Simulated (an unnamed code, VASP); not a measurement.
**One calculation of MgSe, two programs**

```xyz
4
Lattice="4.1353 0.0000 0.0000 -2.0676 3.5813 0.0000 0.0000 0.0000 6.6776" Properties=species:S:1:pos:R:3 pbc="T T T"
Mg    2.0676    1.1938    3.3275
Mg    0.0000    2.3875    6.6663
Se    2.0676    1.1938    5.8541
Se    0.0000    2.3875    2.5154
```

Change from the starting cell: volume scaled by 0.94.

Alike in both runs: task single point; functional PBEsol; k mesh 7 × 7 × 4; occupations fermi-dirac, width 0.01 eV; no spin polarisation.

|  | VASP | unnamed code |
| --- | --- | --- |
| version | VASP 6.6.1 | unnamed code |
| potentials or method | VASP PAW PBE potentials, release 64 (Mg, Se), cutoff 600 eV | all-electron LAPW, scalar-relativistic |

|  | VASP | unnamed code | unnamed code less VASP |
| --- | --- | --- | --- |
| gap on the k mesh at the Fermi level (eV) | 2.79 | 2.79 | -0.003 |
| pressure (GPa) | 3.0 | 3.0 | -0.05 |
| traceless stress, the component that is largest in VASP (GPa) | -0.09 | -0.09 | -0.002 |
| rms of the force components (eV/Å) | 0.011 | 0.011 | -0.0001 |

VASP's potentials were made for PBE, not for PBEsol. Atom by atom the forces differ by 0.000 eV/Å (rms over components). The unnamed code ran all-electron here, and VASP with PAW potentials.

How long it took:

|  | VASP | unnamed code |
| --- | --- | --- |
| wall time | not given | 57 s |
| run on | 1 core | 1 thread |
| processor | Intel Xeon Platinum 8488C (Sapphire Rapids) | Arm Neoverse V1 |
| launch command | `mpirun -np 1 vasp_std > vasp.out` | `dft run input.yaml --threads 1 --pin off --max-ram 6144MiB --backend cpu --events-out ev --progress --plain --runs-dir out` |

Each run was timed once on a host shared with other jobs, which can slow it. A time includes anything else that the run computed. The unnamed code was a development build.
